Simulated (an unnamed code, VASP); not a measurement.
Two plane-wave programs on Zr2AlSe4

```
Zr Al Se
1.0
     3.48914    0.00000    0.00000
     0.00000    6.40800    0.00000
     0.00000    0.00000    6.04337
Zr Al Se
2 1 4
Direct
  0.00000 0.00000 0.00000
  0.50000 0.00000 0.50000
  0.50000 0.50000 0.16667
  0.50000 0.73367 0.83333
  0.00000 0.73367 0.33333
  0.50000 0.26633 0.83333
  0.00000 0.26633 0.33333
```

Alike in both runs: task relaxation of cell and atoms; functional PBE; k mesh 6 × 4 × 4; occupations gaussian, width 0.1 eV; no spin polarisation.

|  | VASP | unnamed code |
| --- | --- | --- |
| version | VASP 6.6.1 | unnamed code |
| potentials or method | VASP PAW PBE potentials, release 64 (Zr_sv, Al, Se) | scalar-relativistic, plane waves, PAW |
| plane-wave cutoff (eV) | 600 | 420 |
| valence electrons in the cell | 51 | 91 |

```tsv
	VASP	unnamed code	unnamed code less VASP
gap on the k mesh at the Fermi level, each at its own relaxed structure (eV)	none	none	-
relaxed volume (Å³/atom)	23.46	23.45	-0.013
relaxed length of the cell vector where the two differ most in proportion (Å)	7.087	7.077	-0.0100
```

A gap of «none» marks a metal or a gap that the smearing closes. VASP's potentials hold 51 valence electrons a cell and the unnamed code's 91, so a difference there can come from the potentials and not from the codes.

Noted on VASP's run: the volume moved by over 15 %.

Time and hardware:

- unnamed code: 6.8 min of wall time on 1 thread of an Arm Neoverse N1, started by `dft run input.yaml --threads 1 --pin off --max-ram 2560MiB --backend cpu --events-out ev --progress --plain --runs-dir out`.

Each run was timed once on a shared host, so it is rough. The unnamed code's time covers its whole relaxation, of 7 steps. The unnamed code was a development build. These times show the scale of the cost.
